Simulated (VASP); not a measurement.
Write the native input for VASP 6.6.1 that does the following.

| Quantity | Value |
| --- | --- |
| Task | single point |
| Functional | PBEsol |
| Potentials or basis | VASP PAW PBE potentials, release 64 (Ba_sv, Ti_sv, O) |
| Cutoff | 520 eV |
| k mesh | 8 × 8 × 8 |
| Occupations | gaussian, width 0.02 eV |
| Spin | no spin polarisation |
| Dipole correction | no |
| Further INCAR settings | ALGO = Normal; EDIFF = 1e-06; NBANDS = 28 |

The structure of BaTiO3 lies in POSCAR:

```
BaTiO3
1.0
    3.9698693310      0.0000000000      0.0000000000
    0.0000000000      3.9698693310      0.0000000000
    0.0000000000      0.0000000000      3.8507732510
Ba Ti O
1 1 3
Direct
    0.5000000000      0.5000000000      0.5000000000
    0.0000000000      0.0000000000      0.0000000000
    0.5000000000      0.0000000000      0.0000000000
    0.0000000000      0.5000000000      0.0000000000
    0.0000000000      0.0000000000      0.5000000000
```

This cell differs from its parent crystal: strain along c alone, the other axes held: -3.0 %.

These files were run (other wordings do the same):

INCAR

```
PREC = Accurate
ENCUT = 520
EDIFF = 1E-6
ISMEAR = 0
SIGMA = 0.02
LREAL = F
LASPH = T
NELM = 100
ALGO = Normal
ISIF = 2
LWAVE = F
LCHARG = F
GGA = PS
NBANDS = 28
```

KPOINTS

```
Automatic mesh
0
Gamma
  8 8 8
```

Potentials or basis: VASP PAW PBE potentials, release 64 (Ba_sv, Ti_sv, O).

Run with:

```sh
$ cat potpaw_PBE.64/Ba_sv/POTCAR potpaw_PBE.64/Ti_sv/POTCAR potpaw_PBE.64/O/POTCAR > POTCAR
$ mpirun -np 1 vasp_std > vasp.out
```

Results of the run:

```
Pressure               : 8.3 GPa
Band gap on the k mesh : 1.73 eV (least direct gap 1.81 eV)
```

Caveat: the cell differs from its parent crystal (strain along c alone, the other axes held: -3.0 %); the stress differs along the axes, from 6 to 14 GPa; the PAW data sets were made with another functional, which shifts forces and pressure a little; spin-orbit coupling is left out, which moves the levels of the heavy elements.

Run time: 56 s on 1 thread of Intel(R) Xeon(R) 6975P-C (Granite Rapids), on a shared host, peak memory 0.26 GiB.
